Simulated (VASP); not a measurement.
# HfN (Fm-3m) in VASP: single point with PBE

Aim: the single point of HfN with PBE.

Everything below comes from runs of VASP 6.6.1. Logs are shortened: lines on timing, memory, paths and dates and some standing lists are left out, and cuts for length are marked.

## (1) The cell of the first run

Symmetry: Fm-3m, No. 225, cubic system. Conventional cell: a = 4.500 Å, b = 4.500 Å, c = 4.500 Å, α = 90.00°, β = 90.00°, γ = 90.00°. Within 3.0 Å of Hf (site symmetry m-3m) lie 6 N at 2.25 Å. N (site symmetry m-3m) has 6 Hf at 2.25 Å within 3.0 Å.

## (2) Single point, PBE

Input file INCAR:

```
SYSTEM = HfN
PREC = Accurate ; ENCUT = 600
EDIFF = 1E-6 ; ISMEAR = 0
SIGMA = 0.1 ; LREAL = .FALSE.
LASPH = .TRUE. ; NELM = 120
ALGO = Normal ; ISIF = 2
LWAVE = .FALSE. ; LCHARG = .FALSE.
GGA = PE ; NBANDS = 14
GGA_COMPAT = .FALSE.
```

Input file KPOINTS:

```
Automatic mesh
0
G
  16 16 16
  0 0 0
```

Input file POSCAR:

```
HfN
1.0
    0.0000000000      2.2500000000      2.2500000000
    2.2500000000      0.0000000000      2.2500000000
    2.2500000000      2.2500000000      0.0000000000
Hf N
1 1
Direct
    0.0000000000      0.0000000000      0.0000000000
    0.5000000000      0.5000000000      0.5000000000
```

Potentials or basis: VASP PAW PBE potentials, release 64 (Hf_pv, N).

Launch:

```sh
$ cat potpaw_PBE.64/Hf_pv/POTCAR potpaw_PBE.64/N/POTCAR > POTCAR
$ mpirun -np 1 vasp_std > vasp.out
```

OUTCAR:

```text
SYSTEM = HfN
   PREC = Accurate
   ENCUT = 600
   EDIFF = 1E-6
   ISMEAR = 0
   LREAL = .FALSE.
   LASPH = .TRUE.
   NELM = 120
   ISIF = 2
   GGA = PE

 ion  position               nearest neighbor table
   1  0.000  0.000  0.000-   2 2.25   2 2.25   2 2.25   2 2.25   2 2.25   2 2.25
   2  0.500  0.500  0.500-   1 2.25   1 2.25   1 2.25   1 2.25   1 2.25   1 2.25

  LATTYP: Found a face centered cubic cell.
 ALAT       =     4.5000000000

  Lattice vectors:

 A1 = (   0.0000000000,   2.2500000000,   2.2500000000)
 A2 = (   2.2500000000,   0.0000000000,   2.2500000000)
 A3 = (   2.2500000000,   2.2500000000,   0.0000000000)

Analysis of symmetry for initial positions (statically):
=====================================================================
 Subroutine PRICEL returns:
 Original cell was already a primitive cell.

 Routine SETGRP: Setting up the symmetry group for a
 face centered cubic supercell.

 Subroutine GETGRP returns: Found 48 space group operations
 (whereof 48 operations were pure point group operations)
 out of a pool of 48 trial point group operations.

The static configuration has the point symmetry O_h .

Analysis of symmetry for dynamics (positions and initial velocities):
=====================================================================
 Subroutine PRICEL returns:
 Original cell was already a primitive cell.

 Routine SETGRP: Setting up the symmetry group for a
 face centered cubic supercell.

 Subroutine GETGRP returns: Found 48 space group operations
 (whereof 48 operations were pure point group operations)
 out of a pool of 48 trial point group operations.

The dynamic configuration has the point symmetry O_h .

 Subroutine INISYM returns: Found 48 space group operations
 (whereof 48 operations are pure point group operations),
 and found     1 'primitive' translations

----------------------------------------------------------------------------------------

                                     Primitive cell

  volume of cell :      22.7812

  direct lattice vectors                    reciprocal lattice vectors
     0.000000000  2.250000000  2.250000000    -0.222222222  0.222222222  0.222222222
     2.250000000  0.000000000  2.250000000     0.222222222 -0.222222222  0.222222222
     2.250000000  2.250000000  0.000000000     0.222222222  0.222222222 -0.222222222

  length of vectors
     3.181980515  3.181980515  3.181980515     0.384900179  0.384900179  0.384900179

  position of ions in fractional coordinates (direct lattice)
     0.000000000  0.000000000  0.000000000
     0.500000000  0.500000000  0.500000000

  ion indices of the primitive-cell ions
   primitive index   ion index
                 1           1
                 2           2

----------------------------------------------------------------------------------------

 KPOINTS: Automatic mesh

Automatic generation of k-mesh.
 Grid dimensions read from file:
 generate k-points for:   16   16   16

 Generating k-lattice:

  Cartesian coordinates                     Fractional coordinates (reciprocal lattice)
    -0.013888889  0.013888889  0.013888889     0.062500000  0.000000000  0.000000000
     0.013888889 -0.013888889  0.013888889     0.000000000  0.062500000  0.000000000
     0.013888889  0.013888889 -0.013888889     0.000000000  0.000000000  0.062500000

  Length of vectors
     0.024056261  0.024056261  0.024056261

  Shift w.r.t. Gamma in fractional coordinates (k-lattice)
     0.000000000  0.000000000  0.000000000

 Subroutine IBZKPT returns following result:
 ===========================================

 Found    145 irreducible k-points:

 Following reciprocal coordinates:
            Coordinates               Weight
  0.000000  0.000000  0.000000      1.000000
  0.062500  0.000000  0.000000      8.000000
  0.125000  0.000000  0.000000      8.000000
  0.187500  0.000000  0.000000      8.000000
  0.250000  0.000000  0.000000      8.000000
  0.312500  0.000000  0.000000      8.000000
[... 16 lines left out ...]
 -0.125000  0.062500  0.000000     24.000000
 -0.062500  0.062500  0.000000     12.000000
 [... further k-points ...]
   k-points           NKPTS =    145   k-points in BZ     NKDIM =    145   number of bands    NBANDS=     14
   number of dos      NEDOS =    301   number of ions     NIONS =      2
   total plane-waves  NPLWV =  21952
   dimension x,y,z NGX =    28 NGY =   28 NGZ =   28
   dimension x,y,z NGXF=    56 NGYF=   56 NGZF=   56
   ions per type =               1   1
   NGX,Y,Z   is equivalent  to a cutoff of  14.63, 14.63, 14.63 a.u.
   NGXF,Y,Z  is equivalent  to a cutoff of  29.26, 29.26, 29.26 a.u.
 SYSTEM =  HfN
   PREC   = accura    normal or accurate (medium, high low for compatibility)
   ISTART =      0    job   : 0-new  1-cont  2-samecut
   ICHARG =      2    charge: 1-file 2-atom 10-const
   ISPIN  =      1    spin polarized calculation?
   LNONCOLLINEAR =      F non collinear calculations
   LSORBIT =      F    spin-orbit coupling
   LASPH  =      T    aspherical Exc in radial PAW
   ENCUT  =  600.0 eV  44.10 Ry    6.64 a.u.   6.36  6.36  6.36*2*pi/ulx,y,z
   NELM   =    120;   NELMIN=  2; NELMDL= -5     # of ELM steps
   EDIFF  = 0.1E-05   stopping-criterion for ELM
   LREAL  =      F    real-space projection
   EDIFFG = 0.1E-04   stopping-criterion for IOM
   NSW    =      0    number of steps for IOM
   IBRION =     -1    ionic relax: 0-MD 1-quasi-New 2-CG
   NFREE  =      0    steps in history (QN), initial steepest desc. (CG)
   ISIF   =      2    stress and relaxation
   ISYM   =      2    0-nonsym 1-usesym 2-fastsym
   POTIM  = 0.5000    time-step for ionic-motion
   TEBEG  =    0.0;   TEEND  =   0.0 temperature during run
   PSTRESS=    0.0 pullay stress
   NELECT =      15.0000    total number of electrons
   NUPDOWN=      -1.0000    fix difference up-down
   EMIN   =  10.00;   EMAX   =-10.00  energy-range for DOS
   EFERMI =   0.00;   METHOD = LEGACY
   ISMEAR =     0;   SIGMA  =   0.10  broadening in eV -4-tet -1-fermi 0-gaus
   EFERMI_NEDOS =   21; number of points for ismear=-14 and -15
   IALGO  =     38    algorithm
   IMIX   =      4    mixing-type and parameters
     AMIX     =   0.40;   BMIX     =  1.00
     AMIX_MAG =   1.60;   BMIX_MAG =  1.00
  volume/ion in A,a.u.               =      11.39        76.87
  Fermi-wavevector in a.u.,A,eV,Ry     =   1.424228  2.691400 27.598388  2.028424
  Thomas-Fermi vector in A             =   2.544741
   LORBIT       =      0    0 simple, 1 ext, 2 COOP (PROOUT), +10 PAW based schemes
   GGA     = PE    functional components
   LHFCALC =     F    Hartree Fock is set to
   AEXX    =    0.0000 exact exchange contribution
   IVDW    =     0    specifies the selected vdW correction
   LEPSILON=     F    determine dielectric tensor
   LRPA    =     F    only Hartree local field effects (RPA)
 non-spin polarized calculation
 Gauss-broadening in eV      SIGMA  =   0.10
  energy-cutoff  :      600.00
  volume of cell :       22.78
 maximum number of plane-waves:       778
 NGX is ok and might be reduce to    28

 number of electron      15.0000002 magnetization

 Free energy of the ion-electron system (eV)
  ---------------------------------------------------
  ext. energy  EPLUGINS =         0.00000000
  ---------------------------------------------------
  free energy    TOTEN  =       -21.75123197 eV

  energy without entropy =      -21.74831655  energy(sigma->0) =      -21.74977426

 E-fermi :   8.4943     XC(G=0): -12.7956

 val. band max:        8.4759820485   @ k =  -0.4375   0.3125   0.1250
 cond. band min:       8.4944255006   @ k =  -0.1250   0.0625   0.0000
 fundamental gap:      0.0184434521
 Fermi energy:         8.4943148448

 k-point     1 :       0.0000    0.0000    0.0000
  band No.  band energies     occupation
      1     -22.6130      2.00000
      2     -22.6130      2.00000
      3     -22.6130      2.00000
      4      -9.0898      2.00000
      5       5.4500      2.00000
      6       5.4500      2.00000
      7       5.4500      2.00000
      8       8.1393      2.00000
      9       8.1393      2.00000
     10       8.1393      2.00000
     11      10.4044      0.00000
     12      10.4906      0.00000
     13      10.4906      0.00000
     14      18.0861      0.00000

 k-point     2 :       0.0625    0.0000    0.0000
  band No.  band energies     occupation
      1     -22.6553      2.00000
      2     -22.6165      2.00000
      3     -22.6165      2.00000
      4      -8.9969      2.00000
      5       5.0421      2.00000
      6       5.2111      2.00000
      7       5.2111      2.00000
      8       8.2535      1.99934
      9       8.2762      1.99796
     10       8.2762      1.99796
     11      10.6958      0.00000
     12      10.8004      0.00000
     13      10.8004      0.00000
     14      18.3986      0.00000

 k-point     3 :       0.1250    0.0000    0.0000
  band No.  band energies     occupation
      1     -22.7735      2.00000
      2     -22.6263      2.00000
      3     -22.6263      2.00000
      4      -8.7302      2.00000
      5       4.1257      2.00000
      6       4.6572      2.00000
      7       4.6572      2.00000
      8       8.4516      1.45441
      9       8.6363      0.04472
     10       8.6363      0.04472
     11      11.4377      0.00000
     12      11.6066      0.00000
     13      11.6066      0.00000
     14      19.2674      0.00000
[... 324 lines left out ...]
 k-point    23 :      -0.1250    0.0625    0.0000
  band No.  band energies     occupation
      1     -22.8420      2.00000
      2     -22.6621      2.00000
      3     -22.6209      2.00000
      4      -8.5408      2.00000
      5       3.5245      2.00000
      6       4.1813      2.00000
      7       4.6296      2.00000
      8       8.4944      0.99875
      9       8.6099      0.10218
     10       9.3443      0.00000
     11      11.0624      0.00000
     12      12.3617      0.00000
     13      12.5814      0.00000
     14      19.8786      0.00000

 k-point    24 :      -0.0625    0.0625    0.0000
  band No.  band energies     occupation
      1     -22.7138      2.00000
      2     -22.6381      2.00000
      3     -22.6149      2.00000
      4      -8.8481      2.00000
      5       4.4260      2.00000
      6       4.7763      2.00000
      7       5.0960      2.00000
      8       8.3049      1.99260
      9       8.3158      1.98840
     10       8.7635      0.00014
     11      10.6143      0.00000
     12      11.4219      0.00000
     13      11.5422      0.00000
     14      18.8941      0.00000

 [... further k-points ...]

------------------------ aborting loop because EDIFF is reached ----------------------------------------

  FORCE on cell =-STRESS in cart. coord.  units (eV):
  Direction    XX          YY          ZZ          XY          YZ          ZX
  --------------------------------------------------------------------------------------
  -------------------------------------------------------------------------------------
  Total        0.9089563      0.9089563      0.9089563     -0.0000000      0.0000000      0.0000000
  in kB       63.9257815     63.9257815     63.9257815     -0.0000000      0.0000000      0.0000000
  external PRESSURE =      63.9257815 kB  Pullay stress =       0.0000000 kB

 VOLUME and BASIS-vectors are now :
 -----------------------------------------------------------------------------
  energy-cutoff  :      600.00
  volume of cell :       22.78
      direct lattice vectors                 reciprocal lattice vectors
     0.000000000  2.250000000  2.250000000    -0.222222222  0.222222222  0.222222222
     2.250000000  0.000000000  2.250000000     0.222222222 -0.222222222  0.222222222
     2.250000000  2.250000000  0.000000000     0.222222222  0.222222222 -0.222222222

 POSITION                                       TOTAL-FORCE (eV/Angst)
 -----------------------------------------------------------------------------------
      0.00000      0.00000      0.00000        -0.000000      0.000000      0.000000
      2.25000      2.25000      2.25000         0.000000     -0.000000     -0.000000
 -----------------------------------------------------------------------------------
    total drift:                                0.000000      0.000000      0.000000

  FREE ENERGIE OF THE ION-ELECTRON SYSTEM (eV)
  ---------------------------------------------------
  free  energy   TOTEN  =       -21.7512319725 eV

  energy  without entropy=      -21.7483165534  energy(sigma->0) =      -21.74977426
```

It took 51 s on 1 thread of Intel Xeon 8481C, shared host; peak memory 0.21 GiB.

Results:

```yaml
Free_energy: -21.7512 eV
Pressure: 6.4 GPa
Band_gap_on_the_k_mesh: zero (an odd number of electrons rules out a gap without spin polarisation)
```

Levels at points of the mesh, in eV from the Fermi level:
```
           k point  band 6  band 7  band 8  band 9  band 10  band 11
(0.00, 0.00, 0.00)   -3.04   -3.04   -0.36   -0.36    -0.36     1.91
(0.50, 0.00, 0.00)   -6.25   -6.25    3.33    3.76     3.76     4.49
(0.50, 0.50, 0.00)   -3.86   -3.70   -3.70    4.16     5.62     5.62
```

Caveat: the cell stands under pressure; spin-orbit coupling is left out, which moves the levels of the heavy elements; an odd number of electrons without spin polarisation forces a metal; a magnetic or distorted state may lie lower.
